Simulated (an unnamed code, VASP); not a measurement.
**OsCl3 in VASP and in the unnamed code**

INCAR

```
PREC = Accurate
ENCUT = 520
EDIFF = 1E-6
ISMEAR = 0
SIGMA = 0.05
LREAL = F
LASPH = T
NELM = 150
ALGO = Normal
ISIF = 2
LWAVE = F
LCHARG = F
ISPIN = 2
MAGMOM = 1.86 0.13 0.13 0.14
LORBIT = 11
LMAXMIX = 4
LDAU = T
LDAUTYPE = 2
LDAUL = 2 -1
LDAUU = 2 0
LDAUJ = 0 0
LDAUPRINT = 1
GGA = PE
NBANDS = 26
```

The input KPOINTS:

```
Automatic mesh
0
Gamma
  6 6 6
```

The input POSCAR:

```
OsCl3
1.0
    4.8189849265      0.0000000000      0.0000000000
    0.0000000000      4.8189849265      0.0000000000
    0.0000000000      0.0000000000      4.8189849265
Os Cl
1 3
Direct
    0.0000000000      0.0000000000      0.0000000000
    0.5000000000      0.0000000000      0.0000000000
    0.0000000000      0.0000000000      0.5000000000
    0.0000000000      0.5000000000      0.0000000000
```

Input for the unnamed code:

```yaml
crystal:
  lattice:
    - [4.8189849265, 0.0, 0.0]
    - [0.0, 4.8189849265, 0.0]
    - [0.0, 0.0, 4.8189849265]
  atoms:
    - { symbol: Os, position: [0.0, 0.0, 0.0], spin: 1.87 }
    - { symbol: Cl, position: [0.5, 0.0, 0.0] }
    - { symbol: Cl, position: [0.0, 0.0, 0.5] }
    - { symbol: Cl, position: [0.0, 0.5, 0.0] }
basis:
  ecutwfc: 420
  ecutrho_ratio: 4
kpoints:
  mp_grid: { grid: [6, 6, 6] }
hamiltonian:
  xc: pbe
  hubbard:
    sites:
      - { species: Os, l: d, u_eff: 2.0, starting_ns: start.occupation_matrices }
    ns_hold: { iters: 6 }
scf:
  occupations: { method: gaussian, width: 0.05 }
  lower_state_search: "off"
output:
  forces: true
  stress: true
  eigenvalues: true
  populations: true
  hubbard: { sites: [{ species: Os, l: d }] }
magnetization:
  spin_polarized: true
```

Alike in both runs: task single point; functional PBE; k mesh 6 × 6 × 6; occupations gaussian, width 0.05 eV; collinear spin; Hubbard terms Os d U = 2.0 eV.

```csv
,VASP,unnamed code
version,VASP 6.6.1,unnamed code
potentials or method,"VASP PAW PBE potentials, release 64 (Os, Cl)","scalar-relativistic, plane waves, PAW"
plane-wave cutoff (eV),520,420
valence electrons in the cell,29,37
```

```tsv
	VASP	unnamed code	unnamed code less VASP
gap on the k mesh at the Fermi level (eV)	none	none	-
pressure (GPa)	1.1	0.0	-1.12
net moment per atom (μB)	0.77	0.65	-0.124
size of the moment on the site where the two differ most (μB)	2.75	1.69	-1.056
```

The net moments are unlike, so the other rows may belong to different states. Site moments also hang on the region over which each program counts them. The programs project onto different local orbitals, so the same U acts differently, and such runs can settle in different states. A gap of «none» marks a metal or a gap that the smearing closes. VASP's potentials hold 29 valence electrons a cell and the unnamed code's 37, so a difference there can come from the potentials and not from the codes. The unnamed code's warnings: filled band counts differ across k points, symmetry narrowed by occupation matrices.

Neither program's run includes spin-orbit coupling.

How long it took:

- unnamed code: 14 s of wall time on 2 threads of an Arm Neoverse V2, started by `dft run input.yaml --threads 2 --pin off --max-ram 2662MiB --backend cpu --events-out ev --progress --plain --runs-dir out`.

Each run was timed once on a shared host, so it is rough. A time includes anything else that the run computed. The unnamed code was a development build. These times show the scale of the cost.
